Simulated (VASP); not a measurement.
# Li2Se (Fm-3m) in VASP: G0W0 quasiparticle levels with PBE

Aim: the G0W0 quasiparticle levels of Li2Se with PBE.

Everything below comes from runs of VASP 6.6.1. Logs are shortened: lines on timing, memory, paths and dates and some standing lists are left out, and cuts for length are marked.

## 1. The cell of the first run

The structure is cubic, space group Fm-3m (No. 225). Conventional cell: a = 5.987 Å, b = 5.987 Å, c = 5.987 Å, α = 90.00°, β = 90.00°, γ = 90.00°. Li (site symmetry -43m) has 4 Se at 2.59 Å and 6 Li at 2.99 Å within 3.4 Å. Within 3.4 Å of Se (site symmetry m-3m) lie 8 Li at 2.59 Å.

## 2. G0W0 quasiparticle levels, PBE

Input file POSCAR:

```
Li2Se
1.0
    0.0000000000      2.9934588661      2.9934588661
    2.9934588661      0.0000000000      2.9934588661
    2.9934588661      2.9934588661      0.0000000000
Li Se
2 1
Direct
    0.2500000000      0.2500000000      0.2500000000
    0.7500000000      0.7500000000      0.7500000000
    0.0000000000      0.0000000000      0.0000000000
```

Input file INCAR.step1:

```
SYSTEM = Li2Se
ALGO = Normal ; EDIFF = 1E-8
ENCUT = 500 ; GGA = PE
ISMEAR = 0 ; LASPH = .True.
LCHARG = .False. ; LREAL = .False.
LWAVE = .True. ; NELM = 100
PREC = Accurate ; SIGMA = 0.01
```

Input file INCAR.step2:

```
SYSTEM = Li2Se
ALGO = Exact ; EDIFF = 1E-8
ENCUT = 500 ; GGA = PE
ISMEAR = 0 ; ISTART = 1
LASPH = .True. ; LCHARG = .False.
LOPTICS = .True. ; LREAL = .False.
LWAVE = .True. ; NBANDS = 227
NELM = 1 ; PREC = Accurate
SIGMA = 0.01
```

Input file INCAR.step3:

```
SYSTEM = Li2Se
ALGO = EVGW0 ; EDIFF = 1E-8
ENCUT = 500 ; ENCUTGW = 150.0
GGA = PE ; ISMEAR = 0
ISTART = 1 ; LASPH = .True.
LCHARG = .False. ; LREAL = .False.
LWAVE = .False. ; NBANDS = 227
NBANDSGW = 12 ; NELMGW = 1
NOMEGA = 96 ; OMEGAMAX = 20
PREC = Accurate ; PRECFOCK = Fast
SIGMA = 0.01
```

Input file KPOINTS:

```
k-points
0
Gamma
  4 4 4
  0 0 0
```

Potentials or basis: VASP PAW PBE potentials, release 64 (Li_GW, Se_GW).

Command:

```sh
$ cat potpaw_PBE.64/Li_GW/POTCAR potpaw_PBE.64/Se_GW/POTCAR > POTCAR
$ cp INCAR.step1 INCAR
$ mpirun -np 1 vasp_std > vasp.out
$ cp INCAR.step2 INCAR
$ mpirun -np 1 vasp_std > vasp.out
$ cp INCAR.step3 INCAR
$ mpirun -np 1 vasp_std > vasp.out
```

OUTCAR:

```text
SYSTEM = Li2Se
   EDIFF = 1E-8
   ENCUT = 500
   ENCUTGW = 150.0
   GGA = PE
   ISMEAR = 0
   ISTART = 1
   LASPH = .True.
   LREAL = .False.
   NELMGW = 1
   PREC = Accurate
   PRECFOCK = Fast

 ion  position               nearest neighbor table
   1  0.250  0.250  0.250-   3 2.59   3 2.59   3 2.59   3 2.59   2 2.99   2 2.99   2 2.99   2 2.99
                             2 2.99   2 2.99
   2  0.750  0.750  0.750-   3 2.59   3 2.59   3 2.59   3 2.59   1 2.99   1 2.99   1 2.99   1 2.99
                             1 2.99   1 2.99
   3  0.000  0.000  0.000-   1 2.59   2 2.59   2 2.59   2 2.59   2 2.59   1 2.59   1 2.59   1 2.59

  LATTYP: Found a face centered cubic cell.
 ALAT       =     5.9869177322

  Lattice vectors:

 A1 = (   0.0000000000,   2.9934588661,   2.9934588661)
 A2 = (   2.9934588661,   0.0000000000,   2.9934588661)
 A3 = (   2.9934588661,   2.9934588661,   0.0000000000)

Analysis of symmetry for initial positions (statically):
=====================================================================
 Subroutine PRICEL returns:
 Original cell was already a primitive cell.

 Routine SETGRP: Setting up the symmetry group for a
 face centered cubic supercell.

 Subroutine GETGRP returns: Found 48 space group operations
 (whereof 48 operations were pure point group operations)
 out of a pool of 48 trial point group operations.

The static configuration has the point symmetry O_h .

Analysis of symmetry for dynamics (positions and initial velocities):
=====================================================================
 Subroutine PRICEL returns:
 Original cell was already a primitive cell.

 Routine SETGRP: Setting up the symmetry group for a
 face centered cubic supercell.

 Subroutine GETGRP returns: Found 48 space group operations
 (whereof 48 operations were pure point group operations)
 out of a pool of 48 trial point group operations.

The dynamic configuration has the point symmetry O_h .

 Subroutine INISYM returns: Found 48 space group operations
 (whereof 48 operations are pure point group operations),
 and found     1 'primitive' translations

----------------------------------------------------------------------------------------

                                     Primitive cell

  volume of cell :      53.6475

  direct lattice vectors                    reciprocal lattice vectors
     0.000000000  2.993458866  2.993458866    -0.167030857  0.167030857  0.167030857
     2.993458866  0.000000000  2.993458866     0.167030857 -0.167030857  0.167030857
     2.993458866  2.993458866  0.000000000     0.167030857  0.167030857 -0.167030857

  length of vectors
     4.233390127  4.233390127  4.233390127     0.289305931  0.289305931  0.289305931

  position of ions in fractional coordinates (direct lattice)
     0.250000000  0.250000000  0.250000000
     0.750000000  0.750000000  0.750000000
     0.000000000  0.000000000  0.000000000

  ion indices of the primitive-cell ions
   primitive index   ion index
                 1           1
                 2           2
                 3           3

----------------------------------------------------------------------------------------

 KPOINTS: k-points

Automatic generation of k-mesh.
 Grid dimensions read from file:
 generate k-points for:    4    4    4

 Generating k-lattice:

  Cartesian coordinates                     Fractional coordinates (reciprocal lattice)
    -0.041757714  0.041757714  0.041757714     0.250000000  0.000000000  0.000000000
     0.041757714 -0.041757714  0.041757714     0.000000000  0.250000000  0.000000000
     0.041757714  0.041757714 -0.041757714     0.000000000  0.000000000  0.250000000

  Length of vectors
     0.072326483  0.072326483  0.072326483

  Shift w.r.t. Gamma in fractional coordinates (k-lattice)
     0.000000000  0.000000000  0.000000000

 Subroutine IBZKPT returns following result:
 ===========================================

 Found      8 irreducible k-points:

 Following reciprocal coordinates:
            Coordinates               Weight
  0.000000  0.000000  0.000000      1.000000
  0.250000  0.000000  0.000000      8.000000
  0.500000  0.000000  0.000000      4.000000
  0.250000  0.250000  0.000000      6.000000
  0.500000  0.250000  0.000000     24.000000
 -0.250000  0.250000  0.000000     12.000000
  0.500000  0.500000  0.000000      3.000000
 -0.250000  0.500000  0.250000      6.000000
   k-points           NKPTS =      8   k-points in BZ     NKDIM =     64   number of bands    NBANDS=    227
   number of dos      NEDOS =    301   number of ions     NIONS =      3
   total plane-waves  NPLWV =  32768
   dimension x,y,z NGX =    32 NGY =   32 NGZ =   32
   dimension x,y,z NGXF=    64 NGYF=   64 NGZF=   64
   ions per type =               2   1
   NGX,Y,Z   is equivalent  to a cutoff of  12.57, 12.57, 12.57 a.u.
   NGXF,Y,Z  is equivalent  to a cutoff of  25.13, 25.13, 25.13 a.u.
 SYSTEM =  Li2Se
   PREC   = accura    normal or accurate (medium, high low for compatibility)
   ISTART =      1    job   : 0-new  1-cont  2-samecut
   ICHARG =      0    charge: 1-file 2-atom 10-const
   ISPIN  =      1    spin polarized calculation?
   LNONCOLLINEAR =      F non collinear calculations
   LSORBIT =      F    spin-orbit coupling
   LASPH  =      T    aspherical Exc in radial PAW
   ENCUT  =  500.0 eV  36.75 Ry    6.06 a.u.   7.72  7.72  7.72*2*pi/ulx,y,z
   NELM   =     60;   NELMIN=  2; NELMDL=  0     # of ELM steps
   EDIFF  = 0.1E-07   stopping-criterion for ELM
   LREAL  =      F    real-space projection
   EDIFFG = 0.1E-06   stopping-criterion for IOM
   NSW    =      0    number of steps for IOM
   IBRION =     -1    ionic relax: 0-MD 1-quasi-New 2-CG
   NFREE  =      0    steps in history (QN), initial steepest desc. (CG)
   ISIF   =      0    stress and relaxation
   ISYM   =      3    0-nonsym 1-usesym 2-fastsym
   POTIM  = 0.5000    time-step for ionic-motion
   TEBEG  =    0.0;   TEEND  =   0.0 temperature during run
   PSTRESS=    0.0 pullay stress
   NELECT =       8.0000    total number of electrons
   NUPDOWN=      -1.0000    fix difference up-down
   EMIN   =  10.00;   EMAX   =-10.00  energy-range for DOS
   EFERMI =   0.00;   METHOD = LEGACY
   ISMEAR =     0;   SIGMA  =   0.01  broadening in eV -4-tet -1-fermi 0-gaus
   EFERMI_NEDOS =   21; number of points for ismear=-14 and -15
   IALGO  =     38    algorithm
   IMIX   =      4    mixing-type and parameters
     AMIX     =   0.40;   BMIX     =  1.00
     AMIX_MAG =   1.60;   BMIX_MAG =  1.00
  volume/ion in A,a.u.               =      17.88       120.68
  Fermi-wavevector in a.u.,A,eV,Ry     =   0.868137  1.640541 10.254189  0.753662
  Thomas-Fermi vector in A             =   1.986772
   LORBIT       =      0    0 simple, 1 ext, 2 COOP (PROOUT), +10 PAW based schemes
   GGA     = PE    functional components
   LHFCALC =     T    Hartree Fock is set to
   PRECFOCK=fast      Normal, Fast or Accurate (Low or Medium for compatibility)
   ENCUT4O =  -1.0   cutoff for four orbital integrals eV
   NKREDX  =     1    reduce k-point grid by
   NKREDY  =     1    reduce k-point grid by
   NKREDZ  =     1    reduce k-point grid by
   AEXX    =    1.0000 exact exchange contribution
   HFSCREEN=    0.0000 screening length (either q_TF or 0.3 A-1)
   HFSCREENC=   0.0000 screening length for correlation (either q_TF or 0.3 A-1)
   ENCUTFOCK=  -1.0 apply spherical cutoff to Coloumb kernel
   IVDW    =     0    specifies the selected vdW correction
   LEPSILON=     F    determine dielectric tensor
   LRPA    =     F    only Hartree local field effects (RPA)
   LRPAFORCE           =     F    calculate RPA forces
   ENCUTGW             = 150.0    cutoff for response function in eV
   ENCUTGWSOFT         = 120.0    soft cutoff for Coulomb kernel in GW response function in eV
   ENCUTLF             =  -1.0    cutoff for local field effects
   NELMGW              =     1    number of iterations in solving QP/BSE equation
   NELMHF              =     1    number of iterations in the inner HF iteration
   NKREDLFX            =     1    NKREDLFY  =   1   NKREDLFZ  =   1
 non-spin polarized calculation
 Gauss-broadening in eV      SIGMA  =   0.01
  energy-cutoff  :      500.00
  volume of cell :       53.65
 maximum number of plane-waves:      1380
 NGX is ok and might be reduce to    32
  NGX = 18; NGY = 18; NGZ = 18
   NGX = 15   NGY = 15   NGZ = 15
 maximum number of plane-waves:       229
 NGX is ok and might be reduce to    18

 QP shifts <psi_nk| G(iteration)W_0 |psi_nk>: iteration 1
 for sc-GW calculations column KS-energies equals QP-energies in previous step
 and V_xc(KS)=  KS-energies - (<T + V_ion + V_H > + <T+V_H+V_ion>^1  + <V_x>^1)

 k-point   1 :       0.0000    0.0000    0.0000
  band No.  KS-energies  QP-energies   sigma(KS)   V_xc(KS)     V^pw_x(r,r')   Z            occupation Imag(sigma)

      1     -12.0184     -13.0389     -13.8589     -12.3879     -19.7568       0.6937       2.0000       1.3225
      2      -0.5977      -1.8171     -13.3590     -11.7857     -14.6491       0.7750       2.0000       0.0273
      3      -0.5977      -1.8171     -13.3590     -11.7857     -14.6491       0.7750       2.0000       0.0273
      4      -0.5977      -1.8171     -13.3590     -11.7857     -14.6491       0.7750       2.0000       0.0273
      5       2.8096       3.2249      -7.0723      -7.5935      -3.6313       0.7968       0.0000      -0.0562
      6       5.0242       5.6456      -6.9203      -7.7025      -3.3100       0.7943       0.0000      -0.0615
      7       5.0242       5.6456      -6.9203      -7.7025      -3.3100       0.7943       0.0000      -0.0615
      8       5.0242       5.6456      -6.9203      -7.7025      -3.3100       0.7943       0.0000      -0.0615
      9      10.0063      10.4556      -7.8607      -8.4503      -3.4767       0.7620       0.0000      -0.1610
     10      10.0063      10.4556      -7.8607      -8.4503      -3.4767       0.7620       0.0000      -0.1610
     11      10.3573      10.6541      -6.1030      -6.4990      -1.3164       0.7495       0.0000      -0.2664
     12      10.3573      10.6541      -6.1030      -6.4990      -1.3164       0.7495       0.0000      -0.2664

 k-point   2 :       0.2500    0.0000    0.0000
  band No.  KS-energies  QP-energies   sigma(KS)   V_xc(KS)     V^pw_x(r,r')   Z            occupation Imag(sigma)
[... 97 lines left out ...]
      1     -11.5203     -12.3660     -13.9721     -12.8534     -19.9018       0.7560       2.0000       1.2709
      2      -2.5206      -3.8767     -12.1701     -10.3643     -14.0023       0.7510       2.0000       0.0468
      3      -2.5206      -3.8767     -12.1701     -10.3643     -14.0023       0.7510       2.0000       0.0468
      4      -2.3751      -3.6553     -11.7882     -10.0996     -13.4565       0.7581       2.0000       0.0423
      5       4.5625       4.8414      -7.6098      -7.9625      -4.1200       0.7908       0.0000      -0.0629
      6       5.8027       6.3773      -6.7669      -7.5036      -2.7512       0.7800       0.0000      -0.0781
      7       7.4569       8.0086      -7.5446      -8.2617      -3.4462       0.7694       0.0000      -0.0910
      8       7.4569       8.0086      -7.5446      -8.2617      -3.4462       0.7694       0.0000      -0.0910
      9      10.5374      11.0040      -7.9938      -8.6358      -2.9352       0.7268       0.0000      -0.2661
     10      10.5374      11.0040      -7.9938      -8.6358      -2.9352       0.7268       0.0000      -0.2661
     11      11.4446      12.1923      -7.8651      -8.8545      -3.1290       0.7557       0.0000      -0.2116
     12      13.2101      13.8123      -8.2448      -9.0183      -3.2563       0.7786       0.0000      -0.4254
```

It took 4 min on 1 thread of Intel Xeon Platinum 8488C (Sapphire Rapids), shared host; peak memory 0.64 GiB.

Results:

```yaml
Quasiparticle_gap: 4.47 eV
Least_direct_quasiparticle_gap: 5.04 eV
Band_gap_of_the_starting_levels_on_the_mesh: 2.96 eV
Least_direct_gap_of_the_starting_levels_on_the_mesh: 3.41 eV
```

Caveat: the k points lie up to 0.45 Å⁻¹ apart; bands, screening cutoff and mesh are small and nothing is extrapolated, so the quasiparticle values aren't converged.
